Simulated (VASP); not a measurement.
## Sr: single point with PBEsol

Crystal: Sr.

```
Sr
1.0
    -2.31868    2.31868    2.31868
     2.31868   -2.31868    2.31868
     2.31868    2.31868   -2.31868
Sr
1
Direct
  0.00000 0.00000 0.00000
```

This isn't the form of Sr at room conditions, which is fcc.

| Item | Value |
| --- | --- |
| Program | VASP 6.6.1 |
| Task | single point |
| Functional | PBEsol |
| Potentials or basis | VASP PAW PBE potentials, release 64 (Sr_sv) |
| Cutoff | 520 eV |
| k mesh | 12 × 12 × 12 |
| Occupations | fermi-dirac, width 0.05 eV |
| Spin | no spin polarisation |
| Dipole correction | no |
| Further INCAR settings | ALGO = Normal; EDIFF = 1e-07; NBANDS = 11 |

* Pressure: 0.3 GPa
* Band gap on the k mesh: zero (bands 5 and 6 overlap by 0.64 eV)

Levels at points of the mesh, in eV from the Fermi level:
```csv
k point,band 1,band 2,band 3,band 4,band 5,band 6,band 7,band 8,band 9,band 10
"(0.00, 0.00, 0.00)",-36.33,-18.21,-18.21,-18.21,-3.79,2.49,2.49,2.49,3.95,3.95
"(0.50, 0.00, 0.00)",-36.30,-18.49,-18.30,-18.21,-1.07,0.40,1.22,3.79,4.51,5.89
"(0.50, 0.50, 0.50)",-36.29,-18.40,-18.40,-18.40,-0.26,-0.26,4.03,4.03,4.03,5.44
```

Run time: 40 s on 1 thread of Oxide Virtual Turin-like Processor, with other jobs on the host, peak memory 0.16 GiB.

Caveat: the PAW data sets were made with another functional, which shifts forces and pressure a little.
